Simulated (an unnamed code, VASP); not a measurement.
# CdGeS2 in VASP and in the unnamed code

```
Cd Ge S
1.0
     4.87058    0.00000    0.00000
     0.00000    4.87058    0.00000
     0.00000    0.00000    3.44753
Cd Ge S
1 1 2
Direct
  0.50000 0.50000 0.50000
  0.00000 0.00000 0.00000
  0.50000 0.00000 0.00000
  0.00000 0.50000 0.00000
```

Alike in both runs: functional PBE; k mesh 10 × 10 × 14; occupations gaussian, width 0.1 eV; no spin polarisation.

The unnamed code relaxed the structure, and its values are those at the end. VASP's run is a single point on that final structure, the one shown.

|  | VASP | unnamed code |
| --- | --- | --- |
| version | VASP 6.6.1 | unnamed code |
| potentials or method | VASP PAW PBE potentials, release 64 (Cd, Ge_d, S) | scalar-relativistic, plane waves, PAW |
| plane-wave cutoff (eV) | 520 | 420 |
| valence electrons in the cell | 38 | 46 |

```csv
,VASP,unnamed code,unnamed code less VASP
gap on the k mesh at the Fermi level (eV),none,none,-
pressure (GPa),0.1,0.0,-0.09
```

A gap of «none» marks a metal or a gap that the smearing closes. VASP's potentials hold 38 valence electrons a cell and the unnamed code's 46, so a difference there can come from the potentials and not from the codes.

How long it took:

- unnamed code: 76 s of wall time on 1 thread of an Arm Neoverse V2, started by `dft run input.yaml --threads 1 --pin off --max-ram 2048MiB --backend cpu --events-out ev --progress --plain --runs-dir out`.

Each run was timed once on a host shared with other jobs, which can slow it. The unnamed code's time covers its whole relaxation, of 5 steps. The unnamed code was a development build.
